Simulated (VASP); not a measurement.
# Si3Ge (I4/mmm) in VASP: notebook, part 2 of 2

VASP 6.6.1. The steps go on from the part before.

### 3 Single point, PBE

This run uses another cell than the first one, of 16.31 Å³/atom.

INCAR reads:

```
SYSTEM = Si3Ge
PREC = Accurate ; ENCUT = 520
EDIFF = 1E-6 ; ISMEAR = 0
SIGMA = 0.1 ; LREAL = .FALSE.
LASPH = .TRUE. ; NELM = 100
ALGO = Fast ; ISIF = 2
LWAVE = .FALSE. ; LCHARG = .FALSE.
GGA = PE ; NBANDS = 21
```

KPOINTS reads:

```
regular mesh
0
G
  18 18 18
  0 0 0
```

POSCAR reads:

```
Si3Ge
1.0
   -1.8366099350      1.8366099350      4.8347634845
    1.8366099350     -1.8366099350      4.8347634845
    1.8366099350      1.8366099350     -4.8347634845
Si Ge
3 1
Direct
    0.5000000000      0.5000000000      0.0000000000
    0.2500000000      0.7500000000      0.5000000000
    0.7500000000      0.2500000000      0.5000000000
    0.0000000000      0.0000000000      0.0000000000
```

Potentials or basis: VASP PAW PBE potentials, release 64 (Si, Ge_d).

Run with:

```sh
$ cat potpaw_PBE.64/Si/POTCAR potpaw_PBE.64/Ge_d/POTCAR > POTCAR
$ mpirun -np 1 vasp_std > vasp.out
```

OUTCAR:

```text
SYSTEM = Si3Ge
   PREC = Accurate
   ENCUT = 520
   EDIFF = 1E-6
   ISMEAR = 0
   LREAL = .FALSE.
   LASPH = .TRUE.
   NELM = 100
   ISIF = 2
   GGA = PE

 ion  position               nearest neighbor table
   1  0.500  0.500  0.000-   4 2.60   4 2.60   4 2.60   4 2.60   3 3.04   2 3.04   3 3.04   3 3.04
                             2 3.04   2 3.04   3 3.04   2 3.04
   2  0.250  0.750  0.500-   3 2.60   3 2.60   3 2.60   3 2.60   1 3.04   1 3.04   1 3.04   1 3.04

   3  0.750  0.250  0.500-   2 2.60   2 2.60   2 2.60   2 2.60   1 3.04   1 3.04   1 3.04   1 3.04

   4  0.000  0.000  0.000-   1 2.60   1 2.60   1 2.60   1 2.60

  LATTYP: Found a body centered tetragonal cell.
 ALAT       =     3.6732198700
 C/A-ratio  =     2.6324389259

  Lattice vectors:

 A1 = (  -1.8366099350,   1.8366099350,   4.8347634845)
 A2 = (   1.8366099350,  -1.8366099350,   4.8347634845)
 A3 = (   1.8366099350,   1.8366099350,  -4.8347634845)

Analysis of symmetry for initial positions (statically):
=====================================================================
 Subroutine PRICEL returns:
 Original cell was already a primitive cell.

 Routine SETGRP: Setting up the symmetry group for a
 body centered tetragonal supercell.

 Subroutine GETGRP returns: Found 16 space group operations
 (whereof 16 operations were pure point group operations)
 out of a pool of 16 trial point group operations.

The static configuration has the point symmetry D_4h.

Analysis of symmetry for dynamics (positions and initial velocities):
=====================================================================
 Subroutine PRICEL returns:
 Original cell was already a primitive cell.

 Routine SETGRP: Setting up the symmetry group for a
 body centered tetragonal supercell.

 Subroutine GETGRP returns: Found 16 space group operations
 (whereof 16 operations were pure point group operations)
 out of a pool of 16 trial point group operations.

The dynamic configuration has the point symmetry D_4h.

 Subroutine INISYM returns: Found 16 space group operations
 (whereof 16 operations are pure point group operations),
 and found     1 'primitive' translations

----------------------------------------------------------------------------------------

                                     Primitive cell

  volume of cell :      65.2333

  direct lattice vectors                    reciprocal lattice vectors
    -1.836609935  1.836609935  4.834763484     0.000000000  0.272240714  0.103417675
     1.836609935 -1.836609935  4.834763484     0.272240714  0.000000000  0.103417675
     1.836609935  1.836609935 -4.834763484     0.272240714  0.272240714  0.000000000

  length of vectors
     5.488279335  5.488279335  5.488279335     0.291221946  0.291221946  0.385006510

  position of ions in fractional coordinates (direct lattice)
     0.500000000  0.500000000  0.000000000
     0.250000000  0.750000000  0.500000000
     0.750000000  0.250000000  0.500000000
     0.000000000  0.000000000  0.000000000

  ion indices of the primitive-cell ions
   primitive index   ion index
                 1           1
                 2           2
                 3           3
                 4           4

----------------------------------------------------------------------------------------
[... 28 lines left out ...]
  0.055556  0.000000  0.000000      8.000000
  0.111111  0.000000  0.000000      8.000000
  0.166667 -0.000000  0.000000      8.000000
  0.222222  0.000000  0.000000      8.000000
  0.277778  0.000000 -0.000000      8.000000
[... 16 lines left out ...]
 -0.277778  0.055556  0.000000     16.000000
 -0.222222  0.055556  0.000000     16.000000
 [... further k-points ...]
   k-points           NKPTS =    480   k-points in BZ     NKDIM =    480   number of bands    NBANDS=     21
   number of dos      NEDOS =    301   number of ions     NIONS =      4
   total plane-waves  NPLWV =  74088
   dimension x,y,z NGX =    42 NGY =   42 NGZ =   42
   dimension x,y,z NGXF=    84 NGYF=   84 NGZF=   84
   ions per type =               3   1
   NGX,Y,Z   is equivalent  to a cutoff of  12.72, 12.72, 12.72 a.u.
   NGXF,Y,Z  is equivalent  to a cutoff of  25.44, 25.44, 25.44 a.u.
 SYSTEM =  Si3Ge
   PREC   = accura    normal or accurate (medium, high low for compatibility)
   ISTART =      0    job   : 0-new  1-cont  2-samecut
   ICHARG =      2    charge: 1-file 2-atom 10-const
   ISPIN  =      1    spin polarized calculation?
   LNONCOLLINEAR =      F non collinear calculations
   LSORBIT =      F    spin-orbit coupling
   LASPH  =      T    aspherical Exc in radial PAW
   ENCUT  =  520.0 eV  38.22 Ry    6.18 a.u.  10.20 10.20 10.20*2*pi/ulx,y,z
   NELM   =    100;   NELMIN=  2; NELMDL= -5     # of ELM steps
   EDIFF  = 0.1E-05   stopping-criterion for ELM
   LREAL  =      F    real-space projection
   EDIFFG = 0.1E-04   stopping-criterion for IOM
   NSW    =      0    number of steps for IOM
   IBRION =     -1    ionic relax: 0-MD 1-quasi-New 2-CG
   NFREE  =      0    steps in history (QN), initial steepest desc. (CG)
   ISIF   =      2    stress and relaxation
   ISYM   =      2    0-nonsym 1-usesym 2-fastsym
   POTIM  = 0.5000    time-step for ionic-motion
   TEBEG  =    0.0;   TEEND  =   0.0 temperature during run
   PSTRESS=    0.0 pullay stress
   NELECT =      26.0000    total number of electrons
   NUPDOWN=      -1.0000    fix difference up-down
   EMIN   =  10.00;   EMAX   =-10.00  energy-range for DOS
   EFERMI =   0.00;   METHOD = LEGACY
   ISMEAR =     0;   SIGMA  =   0.10  broadening in eV -4-tet -1-fermi 0-gaus
   EFERMI_NEDOS =   21; number of points for ismear=-14 and -15
   IALGO  =     68    algorithm
   IMIX   =      4    mixing-type and parameters
     AMIX     =   0.40;   BMIX     =  1.00
     AMIX_MAG =   1.60;   BMIX_MAG =  1.00
  volume/ion in A,a.u.               =      16.31       110.05
  Fermi-wavevector in a.u.,A,eV,Ry     =   1.204785  2.276714 19.748953  1.451507
  Thomas-Fermi vector in A             =   2.340500
   LORBIT       =      0    0 simple, 1 ext, 2 COOP (PROOUT), +10 PAW based schemes
   GGA     = PE    functional components
   LHFCALC =     F    Hartree Fock is set to
   AEXX    =    0.0000 exact exchange contribution
   IVDW    =     0    specifies the selected vdW correction
   LEPSILON=     F    determine dielectric tensor
   LRPA    =     F    only Hartree local field effects (RPA)
 non-spin polarized calculation
 RMM-DIIS sequential band-by-band and
 Gauss-broadening in eV      SIGMA  =   0.10
  energy-cutoff  :      520.00
  volume of cell :       65.23
 maximum number of plane-waves:      1782
 NGX is ok and might be reduce to    42

 number of electron      26.0000008 magnetization

 Free energy of the ion-electron system (eV)
  ---------------------------------------------------
  ext. energy  EPLUGINS =         0.00000000
  ---------------------------------------------------
  free energy    TOTEN  =       -18.62417904 eV

  energy without entropy =      -18.61490860  energy(sigma->0) =      -18.61954382

 E-fermi :   8.5597     XC(G=0): -11.0275

 val. band max:        8.5579012593   @ k =  -0.1111   0.4444   0.0556
 cond. band min:       8.5709782988   @ k =   0.3889   0.0556   0.0000
 fundamental gap:      0.0130770395
 Fermi energy:         8.5596746157

 k-point     1 :       0.0000    0.0000    0.0000
  band No.  band energies     occupation
      1     -16.2128      2.00000
      2     -16.1816      2.00000
      3     -16.1816      2.00000
      4     -16.1602      2.00000
      5     -16.1527      2.00000
      6      -5.1144      2.00000
[... 565 lines left out ...]
     20      14.9905      0.00000
     21      15.6640      0.00000

 [... further k-points ...]

------------------------ aborting loop because EDIFF is reached ----------------------------------------

  FORCE on cell =-STRESS in cart. coord.  units (eV):
  Direction    XX          YY          ZZ          XY          YZ          ZX
  --------------------------------------------------------------------------------------
  -------------------------------------------------------------------------------------
  Total        0.0069205      0.0069205      0.0112904      0.0000000      0.0000000     -0.0000000
  in kB        0.1699735      0.1699735      0.2773004      0.0000000      0.0000000     -0.0000000
  external PRESSURE =       0.2057492 kB  Pullay stress =       0.0000000 kB

 VOLUME and BASIS-vectors are now :
 -----------------------------------------------------------------------------
  energy-cutoff  :      520.00
  volume of cell :       65.23
      direct lattice vectors                 reciprocal lattice vectors
    -1.836609935  1.836609935  4.834763484     0.000000000  0.272240714  0.103417675
     1.836609935 -1.836609935  4.834763484     0.272240714  0.000000000  0.103417675
     1.836609935  1.836609935 -4.834763484     0.272240714  0.272240714  0.000000000

 POSITION                                       TOTAL-FORCE (eV/Angst)
 -----------------------------------------------------------------------------------
      0.00000      0.00000      4.83476         0.000000      0.000000      0.000000
      1.83661      0.00000      2.41738         0.000000     -0.000000      0.000000
      0.00000      1.83661      2.41738        -0.000000      0.000000     -0.000000
      0.00000      0.00000      0.00000         0.000000      0.000000      0.000000
 -----------------------------------------------------------------------------------
    total drift:                               -0.000000     -0.000000     -0.000000

  FREE ENERGIE OF THE ION-ELECTRON SYSTEM (eV)
  ---------------------------------------------------
  free  energy   TOTEN  =       -18.6241790404 eV

  energy  without entropy=      -18.6149086040  energy(sigma->0) =      -18.61954382
```

OSZICAR:

```text
N       E                     dE             d eps       ncg     rms          rms(c)
DAV:   1     0.148699419785E+03    0.14870E+03   -0.12005E+04 25076   0.218E+03
DAV:   2     0.139482809175E+01   -0.14730E+03   -0.14048E+03 22150   0.560E+02
DAV:   3    -0.181424888111E+02   -0.19537E+02   -0.19221E+02 24064   0.990E+01
DAV:   4    -0.187022477788E+02   -0.55976E+00   -0.55847E+00 24848   0.169E+01
DAV:   5    -0.187134554780E+02   -0.11208E-01   -0.11206E-01 25121   0.281E+00    0.433E+00
RMM:   6    -0.186522253201E+02    0.61230E-01   -0.37061E-02 27870   0.161E+00    0.248E+00
RMM:   7    -0.186242638342E+02    0.27961E-01   -0.33561E-02 28183   0.116E+00    0.190E-01
RMM:   8    -0.186241048661E+02    0.15897E-03   -0.46117E-03 29435   0.626E-01    0.169E-01
RMM:   9    -0.186241656696E+02   -0.60803E-04   -0.76731E-04 29964   0.241E-01    0.907E-02
RMM:  10    -0.186241808497E+02   -0.15180E-04   -0.18409E-04 31098   0.109E-01    0.186E-02
RMM:  11    -0.186241780484E+02    0.28013E-05   -0.44080E-05 29741   0.560E-02    0.202E-02
RMM:  12    -0.186241790795E+02   -0.10311E-05   -0.90252E-06 27781   0.250E-02    0.573E-03
RMM:  13    -0.186241790404E+02    0.39076E-07   -0.19941E-06 19087   0.107E-02
   1 F= -.18624179E+02 E0= -.18619544E+02  d E =-.927044E-02
```

Run time: 16 min. Hardware: 1 thread of Oxide Virtual Turin-like, shared host; peak memory 0.67 GiB.

What came out:

```yaml
Free_energy: -18.6242 eV
Pressure: 0.0 GPa
Band_gap_on_the_k_mesh: zero (bands 13 and 14 overlap by 3.36 eV)
```

The gap in the log of VASP goes by the Fermi energy; the results here count the filled bands.